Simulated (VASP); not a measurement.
Dy2B, 3 atoms in the cell. Symmetry: P-3m1, No. 164, trigonal system. The conventional cell has a = 3.689 Å, b = 3.689 Å, c = 6.414 Å, α = 90.00°, β = 90.00°, γ = 120.00°. Dy (site symmetry 3m) has 3 B at 2.56 Å within 3.4 Å. B (site symmetry -3m) has 6 Dy at 2.56 Å within 3.4 Å. The cell was generated, and may not be a known phase.

```yaml
Program: VASP 6.6.1
Task: single point
Functional: PBE
Potentials_or_basis: VASP PAW PBE potentials, release 64 (Dy_3, B), 4f in core
Cutoff: 500 eV
k_mesh: 6 × 6 × 4
Occupations: gaussian, width 0.1 eV
Spin: no spin polarisation
Dipole_correction: no
Further_INCAR_settings: ALGO = Normal; EDIFF = 1e-06; NBANDS = 18
```

Potentials or basis: VASP PAW PBE potentials, release 64 (Dy_3, B), 4f in core.

Run with:

```console
$ cat potpaw_PBE.64/Dy_3/POTCAR potpaw_PBE.64/B/POTCAR > POTCAR
$ mpirun -np 1 vasp_std > vasp.out
```

Hardware: 1 thread of Intel Xeon 8259CL (shared host).

Q: Estimate the wall time of this run.

A: Wall time 37 s on 1 thread of Intel Xeon 8259CL, with other jobs on the host, peak memory 0.2 GiB. Counts: scf iterations 14, k points 24.
